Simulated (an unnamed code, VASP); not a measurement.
**MgCd2TeSe2 in VASP and in the unnamed code**

```
Mg Cd Te Se
1.0
     3.96189    0.00000    0.00000
     0.00000    3.96189    0.00000
     0.00000    0.00000   12.29308
Mg Cd Te Se
1 2 1 2
Direct
  0.50000 0.50000 0.50000
  0.00000 0.00000 0.24752
  0.00000 0.00000 0.75248
  0.00000 0.00000 0.00000
  0.50000 0.50000 0.00000
  0.00000 0.00000 0.50000
```

Alike in both runs: functional PBE; k mesh 10 × 10 × 4; occupations gaussian, width 0.1 eV; no spin polarisation.

The unnamed code relaxed the structure, and its values are those at the end. VASP's run is a single point on that final structure, the one shown.

|  | VASP | unnamed code |
| --- | --- | --- |
| version | VASP 6.6.1 | unnamed code |
| potentials or method | VASP PAW PBE potentials, release 64 (Mg, Cd, Te, Se) | scalar-relativistic, plane waves, PAW |
| plane-wave cutoff (eV) | 520 | 420 |
| valence electrons in the cell | 44 | 98 |

|  | VASP | unnamed code | unnamed code less VASP |
| --- | --- | --- | --- |
| gap on the k mesh at the Fermi level (eV) | none | none | - |
| pressure (GPa) | 0.0 | 0.0 | -0.01 |

A gap of «none» marks a metal or a gap that the smearing closes. VASP's potentials hold 44 valence electrons a cell and the unnamed code's 98, so a difference there can come from the potentials and not from the codes.

Spin-orbit coupling is off throughout.

Time and hardware:

- unnamed code: 271 s of wall time on 1 thread of an Arm Neoverse V2, started by `dft run input.yaml --threads 1 --pin off --max-ram 2560MiB --backend cpu --events-out ev --progress --plain --runs-dir out`.

Each time is that of a single run on a shared host, so it is rough. The unnamed code's time covers its whole relaxation, of 7 steps. The unnamed code was a development build. These times show the scale of the cost.
